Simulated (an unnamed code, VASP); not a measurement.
## One calculation of BeAu3, two programs

POSCAR

```
BeAu3
1.0
    4.0117100000      0.0000000000      0.0000000000
    0.0000000000      4.0117100000      0.0000000000
    0.0000000000      0.0000000000      4.0117100000
Be Au
1 3
Direct
    0.0082800000      0.0082200000      0.0159900000
    0.0120363513      0.4922200000      0.4986800000
    0.4864400000      0.0000200000      0.4732900000
    0.4817100000      0.4784800000      0.0190700000
```

INCAR.step1

```
SYSTEM = BeAu3
PREC = Accurate
ENCUT = 520
ISMEAR = 1
SIGMA = 0.1
LREAL = .False.
LASPH = .True.
NELM = 80
NBANDS = 26
GGA = PE
ALGO = Normal
EDIFF = 1E-4
LWAVE = .True.
LCHARG = .False.
```

File INCAR.step2:

```
SYSTEM = BeAu3
PREC = Accurate
ENCUT = 520
EDIFF = 1E-7
ISMEAR = 1
SIGMA = 0.1
LREAL = .False.
LASPH = .True.
NELM = 80
ALGO = Normal
ISIF = 2
LWAVE = .False.
LCHARG = .False.
METAGGA = R2SCAN
LMIXTAU = .True.
NBANDS = 26
ISTART = 1
```

The input KPOINTS:

```
regular mesh
0
Gamma
  4 4 4
  0 0 0
```

Input for the unnamed code:

```yaml
crystal:
  lattice:
    - [4.01171, 0.0, 0.0]
    - [0.0, 4.01171, 0.0]
    - [0.0, 0.0, 4.01171]
  atoms:
    - { symbol: Be, position: [0.00828, 0.00822, 0.01599] }
    - { symbol: Au, position: [0.012036351306550074, 0.49222, 0.49868] }
    - { symbol: Au, position: [0.48644, 2.0e-05, 0.47329] }
    - { symbol: Au, position: [0.48171, 0.47848, 0.01907] }
basis:
  ecutwfc: 650.0
  xc_grid: 2
kpoints:
  mp_grid:
    grid: [4, 4, 4]
hamiltonian:
  xc: r2scan
scf:
  convergence:
    dr2_threshold: 1.0e-09
  occupations:
    method: methfessel_paxton
output:
  forces: true
  stress: true
```

Alike in both runs: task single point; functional r2SCAN; k mesh 4 × 4 × 4; no spin polarisation.

|  | VASP | unnamed code |
| --- | --- | --- |
| version | VASP 6.6.1 | unnamed code |
| potentials or method | VASP PAW PBE potentials, release 64 (Be, Au), cutoff 520 eV | plane waves, PAW |
| occupations | methfessel-paxton of order 1, width 0.1 eV | methfessel-paxton of order 1 |
| valence electrons in the cell | 35 | 59 |

|  | VASP | unnamed code | unnamed code less VASP |
| --- | --- | --- | --- |
| pressure (GPa) | -1.2 | -1.4 | -0.16 |
| traceless stress, the component that is largest in VASP (GPa) | -1.42 | -1.42 | +0.003 |
| rms of the force components (eV/Å) | 0.804 | 0.797 | -0.0072 |

VASP's potentials were made for PBE, not for r2SCAN. Atom by atom the forces differ by 0.008 eV/Å (rms over components). VASP's potentials hold 35 valence electrons a cell and the unnamed code's 59, so a difference there can come from the potentials and not from the codes. The unnamed code's warnings: stress scf threshold loose.

The k mesh is coarse, so the values compare programs but aren't converged. Neither program's run includes spin-orbit coupling.
